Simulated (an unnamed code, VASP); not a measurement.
## One calculation of CuI, two programs

```
I Cu
1.0
     4.09020    0.00000    0.00000
     0.00000    4.09020    0.00000
     0.00000    0.00000    6.55146
I Cu
2 2
Direct
  0.00000 0.50000 0.74303
  0.50000 0.00000 0.25697
  0.00000 0.00000 0.00000
  0.50000 0.50000 0.00000
```

Alike in both runs: functional HSE06; k mesh 4 × 4 × 4; occupations fermi-dirac, width 0.05 eV; no spin polarisation.

```csv
,VASP,unnamed code
version,VASP 6.6.1,unnamed code
potentials or method,"VASP PAW PBE potentials, release 64 (I, Cu)",unnamed-code PAW
plane-wave cutoff (eV),520,420
valence electrons in the cell,36,72
task,single point,band structure
```

```csv
,VASP,unnamed code,unnamed code less VASP
gap on the k mesh at the Fermi level (eV),2.91,2.95,+0.046
least direct gap on the mesh (eV),2.91,2.95,+0.046
pressure (GPa),1.5,1.6,+0.06
"traceless stress, the component that is largest in VASP (GPa)",-0.47,-0.48,-0.007
rms of the force components (eV/Å),0.026,0.028,+0.0021
```

Atom by atom the forces differ by 0.002 eV/Å (rms over components). VASP's potentials hold 36 valence electrons a cell and the unnamed code's 72, so a difference there can come from the potentials and not from the codes.

Spin-orbit coupling is off throughout.

Cost of the runs:

|  | VASP | unnamed code |
| --- | --- | --- |
| wall time | not given | 74 s |
| run on | 2 cores (one MPI rank each) | 2 threads |
| processor | Intel Xeon Platinum 8175M (Skylake/Cascade Lake) | AMD EPYC 7R13 (Zen 3) |
| GPUs | none | 1 NVIDIA H100 GPU |
| launch command | `mpirun -np 2 vasp_std > vasp.out` | not recorded |

Each run was timed once on a shared host, so it is rough. A run may also have computed things that aren't shown. The unnamed code was a development build.
